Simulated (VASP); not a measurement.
GdCd, 2 atoms in the cell. The typed cell holds 2 atoms: a = 3.707 Å, b = 3.739 Å, c = 3.798 Å, α = 90.34°, β = 89.99°, γ = 89.54°. 

```yaml
Program: VASP 6.6.1
Task: single point
Functional: PBEsol
Potentials_or_basis: VASP PAW PBE potentials, release 64 (Gd, Cd)
Cutoff: 520 eV
k_mesh: 5 × 5 × 5
Occupations: fermi-dirac, width 0.05 eV
Spin: collinear spin, ferromagnetic start
Starting_moments: "[7.0, 0.0] μB"
Dipole_correction: no
Further_INCAR_settings: ALGO = Normal; EDIFF = 1e-07; NBANDS = 26
```

Potentials or basis: VASP PAW PBE potentials, release 64 (Gd, Cd).

The run is started by

```console
$ cat potpaw_PBE.64/Gd/POTCAR potpaw_PBE.64/Cd/POTCAR > POTCAR
$ mpirun -np 1 vasp_std > vasp.out
```

Hardware: 1 thread of AMD EPYC 9R45 96-Core Processor (Zen 5), on a shared host.

Task: Estimate the wall time of this run.

Result: It took 2.6 min on 1 thread of AMD EPYC 9R45 96-Core Processor (Zen 5), on a shared host, peak memory 0.26 GiB. Counts: scf iterations 30, k points 63.
